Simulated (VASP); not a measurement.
Here is a VASP 6.6.1 calculation.

Contents of INCAR:

```
ALGO = Normal ; EDIFF = 1E-6
ENCUT = 600 ; GGA = PS
GGA_COMPAT = F ; ISIF = 2
ISMEAR = -1 ; IVDW = 12
LASPH = T ; LCHARG = F
LREAL = F ; LWAVE = F
NBANDS = 10 ; NELM = 120
PREC = Accurate ; SIGMA = 0.01
```

KPOINTS

```
k-points
0
Gamma
  10 10 7
```

The input POSCAR:

```
MgSi
1.0
    3.0022772941      0.0000000000      0.0000000000
    0.0000000000      3.0022772941      0.0000000000
    0.0000000000      0.0000000000      4.2358860973
Mg Si
1 1
Direct
    0.0000000000      0.0000000000      0.0000000000
    0.5000000000      0.5000000000      0.5000000000
```

Potentials or basis: VASP PAW PBE potentials, release 64 (Mg, Si).

Run with:

```bash
$ cat potpaw_PBE.64/Mg/POTCAR potpaw_PBE.64/Si/POTCAR > POTCAR
$ mpirun -np 1 vasp_std > vasp.out
```

Problem. Predict the band gap on the k mesh.

Solution. Zero (bands 3 and 4 overlap by 5.70 eV).

Problem. What does it give for the pressure?

Solution. -8.8 GPa.

Problem. Estimate the dispersion energy per atom.

Solution. -0.297 eV.

Stress tensor (GPa, compression positive):
```
 -7.89   0.00   0.00
  0.00  -7.89   0.00
  0.00   0.00 -10.60
```

Caveat: three body term missing; the cell stands under tension; the PAW data sets were made with another functional, which shifts forces and pressure a little.

The PBEsol+D3(BJ) single point behind this (2 atoms in its input) needed 11 s (wall time) on one MPI rank of Intel Xeon 8481C. The host was shared, so the time is rough.
